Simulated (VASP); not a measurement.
# SnO in VASP: further runs

The runs below take SnO through single point, with PBE+D3(BJ).

Everything below comes from runs of VASP 6.6.1. Logs are shortened: lines on timing, memory, paths and dates and some standing lists are left out, and cuts for length are marked.

### Step 1. The cell of the first run

The cell holds a slab with vacuum, 8 atoms: a = 3.940 Å, b = 3.376 Å, c = 22.827 Å, α = 90.00°, β = 90.00°, γ = 90.00°.

### Step 2. Single point, PBE+D3(BJ) (layers slid over each other)

INCAR

```
SYSTEM = SnO
ALGO = Normal
DIPOL = 0.5 0.5 0.410
EDIFF = 1E-6
ENCUT = 520
GGA = PE
GGA_COMPAT = .FALSE.
IDIPOL = 3
ISIF = 2
ISMEAR = 0
IVDW = 12
LASPH = .TRUE.
LCHARG = .FALSE.
LDIPOL = .TRUE.
LREAL = .FALSE.
LWAVE = .FALSE.
NBANDS = 50
NELM = 120
NELMDL = -8
PREC = Accurate
SIGMA = 0.05
```

KPOINTS

```
k-points
0
G
  7 8 1
  0 0 0
```

POSCAR

```
SnO
1.0
    3.9397224397      0.0000000000      0.0000000000
    0.0000000000      3.3762906050      0.0000000000
    0.0000000000      0.0000000000     22.8268132960
Sn O
4 4
Direct
    0.1289478484      0.2500000000      0.3138154483
    0.6289478484      0.7500000000      0.1971365841
   -0.2460521516     -0.2500000000      0.6232500836
    0.2539478484      0.2500000000      0.5065712195
    0.4310521516      0.7500000000      0.2846288212
   -0.0689478484      0.2500000000      0.2263232112
    0.0560521516      0.2500000000      0.5940634566
   -0.4439478484     -0.2500000000      0.5357578465
```

Potentials or basis: VASP PAW PBE potentials, release 64 (Sn_d, O).

Command:

```
$ cat potpaw_PBE.64/Sn_d/POTCAR potpaw_PBE.64/O/POTCAR > POTCAR
$ mpirun -np 1 vasp_std > vasp.out
```

OUTCAR:

```text
SYSTEM = SnO
   EDIFF = 1E-6
   ENCUT = 520
   GGA = PE
   ISIF = 2
   ISMEAR = 0
   IVDW = 12
   LASPH = .TRUE.
   LREAL = .FALSE.
   NELM = 120
   NELMDL = -8
   PREC = Accurate
 IVDW          = 12

 ion  position               nearest neighbor table
   1  0.129  0.250  0.314-   6 2.14   5 2.17   5 2.17   2 3.72   2 3.72   2 3.72   2 3.72
   2  0.629  0.750  0.197-   5 2.14   6 2.17   6 2.17   1 3.72   1 3.72   1 3.72   1 3.72
   3  0.754  0.750  0.623-   8 2.14   7 2.17   7 2.17   4 3.72   4 3.72   4 3.72   4 3.72
   4  0.254  0.250  0.507-   7 2.14   8 2.17   8 2.17   3 3.72   3 3.72   3 3.72   3 3.72
   5  0.431  0.750  0.285-   2 2.14   1 2.17   1 2.17
   6  0.931  0.250  0.226-   1 2.14   2 2.17   2 2.17
   7  0.056  0.250  0.594-   4 2.14   3 2.17   3 2.17
   8  0.556  0.750  0.536-   3 2.14   4 2.17   4 2.17

  LATTYP: Found a simple orthorhombic cell.
 ALAT       =     3.3762906050
 B/A-ratio  =     1.1668789511
 C/A-ratio  =     6.7609148520

  Lattice vectors:

 A1 = (   0.0000000000,  -3.3762906050,   0.0000000000)
 A2 = (   3.9397224397,   0.0000000000,   0.0000000000)
 A3 = (   0.0000000000,   0.0000000000,  22.8268132960)

Analysis of symmetry for initial positions (statically):
=====================================================================
 Subroutine PRICEL returns:
 Original cell was already a primitive cell.

 Routine SETGRP: Setting up the symmetry group for a
 simple orthorhombic supercell.

 Subroutine GETGRP returns: Found  2 space group operations
 (whereof  1 operations were pure point group operations)
 out of a pool of  8 trial point group operations.

The static configuration has the point symmetry C_1 .
 The point group associated with its full space group is C_1h.

Analysis of symmetry for dynamics (positions and initial velocities):
=====================================================================
 Subroutine PRICEL returns:
 Original cell was already a primitive cell.

 Routine SETGRP: Setting up the symmetry group for a
 simple orthorhombic supercell.

 Subroutine GETGRP returns: Found  2 space group operations
 (whereof  1 operations were pure point group operations)
 out of a pool of  8 trial point group operations.

The dynamic configuration has the point symmetry C_1 .
 The point group associated with its full space group is C_1h.

 Subroutine INISYM returns: Found  2 space group operations
 (whereof  1 operations are pure point group operations),
 and found     1 'primitive' translations

----------------------------------------------------------------------------------------

                                     Primitive cell

  volume of cell :     303.6342

  direct lattice vectors                    reciprocal lattice vectors
     3.939722440  0.000000000  0.000000000     0.253824988  0.000000000  0.000000000
     0.000000000  3.376290605  0.000000000     0.000000000  0.296183035  0.000000000
     0.000000000  0.000000000 22.826813296     0.000000000  0.000000000  0.043808130

  length of vectors
     3.939722440  3.376290605 22.826813296     0.253824988  0.296183035  0.043808130

  position of ions in fractional coordinates (direct lattice)
     0.128947848  0.250000000  0.313815448
     0.628947848  0.750000000  0.197136584
     0.753947848  0.750000000  0.623250084
     0.253947848  0.250000000  0.506571220
     0.431052152  0.750000000  0.284628821
     0.931052152  0.250000000  0.226323211
     0.056052152  0.250000000  0.594063457
     0.556052152  0.750000000  0.535757846

  ion indices of the primitive-cell ions
   primitive index   ion index
                 1           1
                 2           2
                 3           3
                 4           4
                 5           5
                 6           6
                 7           7
                 8           8

----------------------------------------------------------------------------------------

 KPOINTS: k-points

Automatic generation of k-mesh.
 Grid dimensions read from file:
 generate k-points for:    7    8    1

 Generating k-lattice:

  Cartesian coordinates                     Fractional coordinates (reciprocal lattice)
     0.036260713  0.000000000  0.000000000     0.142857143  0.000000000  0.000000000
     0.000000000  0.037022879  0.000000000     0.000000000  0.125000000  0.000000000
     0.000000000  0.000000000  0.043808130     0.000000000  0.000000000  1.000000000

  Length of vectors
     0.036260713  0.037022879  0.043808130

  Shift w.r.t. Gamma in fractional coordinates (k-lattice)
     0.000000000  0.000000000  0.000000000

 Subroutine IBZKPT returns following result:
 ===========================================

 Found     20 irreducible k-points:

 Following reciprocal coordinates:
            Coordinates               Weight
  0.000000  0.000000  0.000000      1.000000
  0.142857  0.000000  0.000000      2.000000
  0.285714  0.000000  0.000000      2.000000
  0.428571  0.000000  0.000000      2.000000
  0.000000  0.125000  0.000000      2.000000
  0.142857  0.125000  0.000000      4.000000
[... 12 lines left out ...]
  0.285714  0.500000  0.000000      2.000000
  0.428571  0.500000  0.000000      2.000000
   k-points           NKPTS =     20   k-points in BZ     NKDIM =     20   number of bands    NBANDS=     50
   number of dos      NEDOS =    301   number of ions     NIONS =      8
   total plane-waves  NPLWV = 151200
   dimension x,y,z NGX =    30 NGY =   28 NGZ =  180
   dimension x,y,z NGXF=    60 NGYF=   56 NGZF=  360
   ions per type =               4   4
   NGX,Y,Z   is equivalent  to a cutoff of  12.66, 13.79, 13.11 a.u.
   NGXF,Y,Z  is equivalent  to a cutoff of  25.32, 27.57, 26.22 a.u.
 SYSTEM =  SnO
   PREC   = accura    normal or accurate (medium, high low for compatibility)
   ISTART =      0    job   : 0-new  1-cont  2-samecut
   ICHARG =      2    charge: 1-file 2-atom 10-const
   ISPIN  =      1    spin polarized calculation?
   LNONCOLLINEAR =      F non collinear calculations
   LSORBIT =      F    spin-orbit coupling
   LASPH  =      T    aspherical Exc in radial PAW
   ENCUT  =  520.0 eV  38.22 Ry    6.18 a.u.   7.33  6.28 42.44*2*pi/ulx,y,z
   NELM   =    120;   NELMIN=  2; NELMDL= -8     # of ELM steps
   EDIFF  = 0.1E-05   stopping-criterion for ELM
   LREAL  =      F    real-space projection
[... 7 lines left out ...]
   TEBEG  =    0.0;   TEEND  =   0.0 temperature during run
   PSTRESS=    0.0 pullay stress
   NELECT =      80.0000    total number of electrons
   NUPDOWN=      -1.0000    fix difference up-down
   EMIN   =  10.00;   EMAX   =-10.00  energy-range for DOS
   EFERMI =   0.00;   METHOD = LEGACY
   ISMEAR =     0;   SIGMA  =   0.05  broadening in eV -4-tet -1-fermi 0-gaus
   EFERMI_NEDOS =   21; number of points for ismear=-14 and -15
   IALGO  =     38    algorithm
   IMIX   =      4    mixing-type and parameters
     AMIX     =   0.40;   BMIX     =  1.00
     AMIX_MAG =   1.60;   BMIX_MAG =  1.00
  volume/ion in A,a.u.               =      37.95       256.13
  Fermi-wavevector in a.u.,A,eV,Ry     =   1.049513  1.983292 14.986518  1.101478
  Thomas-Fermi vector in A             =   2.184479
   LORBIT       =      0    0 simple, 1 ext, 2 COOP (PROOUT), +10 PAW based schemes
   GGA     = PE    functional components
   LHFCALC =     F    Hartree Fock is set to
   AEXX    =    0.0000 exact exchange contribution
   IVDW    =    12    specifies the selected vdW correction
   LEPSILON=     F    determine dielectric tensor
   LRPA    =     F    only Hartree local field effects (RPA)
 non-spin polarized calculation
 Gauss-broadening in eV      SIGMA  =   0.05
  energy-cutoff  :      520.00
  volume of cell :      303.63
 maximum number of plane-waves:      8229
 NGX is ok and might be reduce to    30
   NGX = 15   NGY = 13   NGZ = 85

 dipolmoment           0.000000      0.000000      0.000037 electrons x Angstroem

 number of electron      80.0000009 magnetization

 dipolmoment           0.000000      0.000000     -0.003581 electrons x Angstroem

 Free energy of the ion-electron system (eV)
  ---------------------------------------------------
  ext. energy  EPLUGINS =         0.00000000
  ---------------------------------------------------
  free energy    TOTEN  =       -44.76036501 eV

  energy without entropy =      -44.76036501  energy(sigma->0) =      -44.76036501

 E-fermi :   0.0762     XC(G=0):  -5.6092

 val. band max:       -0.1418272634   @ k =   0.2857   0.3750   0.0000
 cond. band min:       2.0926043915   @ k =   0.0000   0.5000   0.0000
 fundamental gap:      2.2344316550
 Fermi energy:         0.0761956007

 k-point     1 :       0.0000    0.0000    0.0000
  band No.  band energies     occupation
      1     -20.8476      2.00000
      2     -20.7987      2.00000
      3     -20.5392      2.00000
      4     -20.4901      2.00000
      5     -20.4750      2.00000
      6     -20.4361      2.00000
[... 42 lines left out ...]
     49       5.9538      0.00000
     50       6.2054      0.00000

 k-point     2 :       0.1429    0.0000    0.0000
  band No.  band energies     occupation
      1     -20.8369      2.00000
      2     -20.7881      2.00000
      3     -20.5551      2.00000
      4     -20.5061      2.00000
      5     -20.4684      2.00000
      6     -20.4372      2.00000
[... 42 lines left out ...]
     49       5.9513      0.00000
     50       6.3301      0.00000

 k-point     3 :       0.2857    0.0000    0.0000
  band No.  band energies     occupation
      1     -20.8049      2.00000
      2     -20.7560      2.00000
      3     -20.6075      2.00000
      4     -20.5586      2.00000
      5     -20.4532      2.00000
      6     -20.4391      2.00000
[... 42 lines left out ...]
     49       6.1924      0.00000
     50       6.6945      0.00000

 k-point     4 :       0.4286    0.0000    0.0000
  band No.  band energies     occupation
      1     -20.7520      2.00000
      2     -20.7031      2.00000
      3     -20.6818      2.00000
      4     -20.6329      2.00000
      5     -20.4390      2.00000
      6     -20.4385      2.00000
[... 787 lines left out ...]
 k-point    19 :       0.2857    0.5000    0.0000
  band No.  band energies     occupation
      1     -20.8327      2.00000
      2     -20.8306      2.00000
      3     -20.7837      2.00000
      4     -20.7811      2.00000
      5     -20.4353      2.00000
      6     -20.4351      2.00000
[... 42 lines left out ...]
     49       6.6363      0.00000
     50       6.9630      0.00000

 k-point    20 :       0.4286    0.5000    0.0000
  band No.  band energies     occupation
      1     -20.8467      2.00000
      2     -20.8447      2.00000
      3     -20.7978      2.00000
      4     -20.7952      2.00000
      5     -20.4424      2.00000
      6     -20.4424      2.00000
[... 42 lines left out ...]
     49       6.5067      0.00000
     50       6.8734      0.00000

------------------------ aborting loop because EDIFF is reached ----------------------------------------

 vacuum level on the upper side and lower side of the slab       (xc-potential included)        -0.190        -0.134

 Edisp (eV)   -1.29935

 E8    (eV) :    -0.5766

  FORCE on cell =-STRESS in cart. coord.  units (eV):
  Direction    XX          YY          ZZ          XY          YZ          ZX
  --------------------------------------------------------------------------------------
  -------------------------------------------------------------------------------------
  Total       0.08417     0.13227     0.08733     0.00000     0.00000     0.05828
  in kB       0.44415     0.69795     0.46081     0.00000     0.00000     0.30751
  external pressure =        0.53 kB  Pullay stress =        0.00 kB

 VOLUME and BASIS-vectors are now :
 -----------------------------------------------------------------------------
  energy-cutoff  :      520.00
  volume of cell :      303.63
      direct lattice vectors                 reciprocal lattice vectors
     3.939722440  0.000000000  0.000000000     0.253824988  0.000000000  0.000000000
     0.000000000  3.376290605  0.000000000     0.000000000  0.296183035  0.000000000
     0.000000000  0.000000000 22.826813296     0.000000000  0.000000000  0.043808130

 POSITION                                       TOTAL-FORCE (eV/Angst)
 -----------------------------------------------------------------------------------
      0.50802      0.84407      7.16341        -0.044467      0.000000      0.113300
      2.47788      2.53222      4.50000        -0.026099      0.000000     -0.075855
      2.97035      2.53222     14.22681        -0.027695      0.000000      0.073139
      1.00048      0.84407     11.56341        -0.024295      0.000000     -0.112141
      1.69823      2.53222      6.49717         0.034092      0.000000      0.023984
      3.66809      0.84407      5.16624         0.022748      0.000000     -0.019033
      0.22083      0.84407     13.56058         0.023490      0.000000      0.011928
      2.19069      2.53222     12.22964         0.042228      0.000000     -0.015321
 -----------------------------------------------------------------------------------
    total drift:                                0.000171     -0.000000     -0.000012

  FREE ENERGIE OF THE ION-ELECTRON SYSTEM (eV)
  ---------------------------------------------------
  free  energy   TOTEN  =       -46.0597123604 eV

  energy  without entropy=      -46.0597123604  energy(sigma->0) =      -46.05971236

 vacuum level on the upper side and lower side of the slab         4.956         5.017
```

Run time: 8.4 min. Hardware: 1 thread of Oxide Virtual Turin-like, shared host; peak memory 0.5 GiB.

Results:

| Quantity | Value |
| --- | --- |
| Free energy | -46.0597 eV |
| Largest force | 0.122 eV/Å |
| Band gap on the k mesh | 2.23 eV (least direct gap 2.34 eV) |
| Dispersion energy per atom | -0.162 eV |

Forces on the atoms (eV/Å):
```
Sn  -0.044  0.000  0.113
Sn  -0.026  0.000 -0.076
Sn  -0.028  0.000  0.073
Sn  -0.024  0.000 -0.112
O    0.034  0.000  0.024
O    0.023  0.000 -0.019
O    0.023  0.000  0.012
O    0.042  0.000 -0.015
```

Caveat: the cell differs from its parent crystal (layers slid over each other); spin-orbit coupling is left out, which moves the levels of the heavy elements.

### Step 3. Single point, PBE+D3(BJ) (layers slid over each other)

INCAR

```
SYSTEM = SnO
ALGO = Normal ; DIPOL = 0.5 0.5 0.410
EDIFF = 1E-6 ; ENCUT = 520
GGA = PE ; GGA_COMPAT = .FALSE.
IDIPOL = 3 ; ISIF = 2
ISMEAR = 0 ; IVDW = 12
LASPH = .TRUE. ; LCHARG = .FALSE.
LDIPOL = .TRUE. ; LREAL = .FALSE.
LWAVE = .FALSE. ; NBANDS = 50
NELM = 120 ; NELMDL = -8
PREC = Accurate ; SIGMA = 0.05
```

KPOINTS is that of step 2.

POSCAR

```
SnO
1.0
    3.9397224397      0.0000000000      0.0000000000
    0.0000000000      3.3762906050      0.0000000000
    0.0000000000      0.0000000000     22.8268132960
Sn O
4 4
Direct
    0.1289478484      0.2500000000      0.3138154483
    0.6289478484      0.7500000000      0.1971365841
   -0.2460521516      0.2500000000      0.6232500836
    0.2539478484      0.7500000000      0.5065712195
    0.4310521516      0.7500000000      0.2846288212
   -0.0689478484      0.2500000000      0.2263232112
    0.0560521516      0.7500000000      0.5940634566
   -0.4439478484      0.2500000000      0.5357578465
```

Potentials or basis: VASP PAW PBE potentials, release 64 (Sn_d, O).

Command:

```
$ cat potpaw_PBE.64/Sn_d/POTCAR potpaw_PBE.64/O/POTCAR > POTCAR
$ mpirun -np 1 vasp_std > vasp.out
```

It took 16 min on 1 thread of Oxide Virtual Turin-like, shared host; peak memory 0.49 GiB.

The run converged. Its results:

- Free energy: -46.0745 eV
- Largest force: 0.156 eV/Å
- Band gap on the k mesh: 2.35 eV (least direct gap 2.81 eV)
- Dispersion energy per atom: -0.163 eV

Forces in eV/Å, atoms in the order of the input:
```
Sn  -0.035  0.000  0.152
Sn  -0.030  0.000 -0.073
Sn  -0.030  0.000  0.071
Sn  -0.025  0.000 -0.150
O    0.031  0.000  0.014
O    0.027  0.000 -0.009
O    0.027  0.000  0.006
O    0.035  0.000 -0.010
```

Levels at points of the mesh, in eV from the valence-band top:
| k point | band 38 | band 39 | band 40 | band 41 | band 42 | band 43 |
| --- | --- | --- | --- | --- | --- | --- |
| (0.00, 0.00, 0.00) | -1.38 | -0.47 | -0.10 | 3.28 | 3.57 | 3.62 |
| (0.00, 0.50, 0.00) | -0.37 | -0.35 | -0.32 | 2.53 | 2.54 | 2.65 |

Caveat: the cell differs from its parent crystal (layers slid over each other); spin-orbit coupling is left out, which moves the levels of the heavy elements.
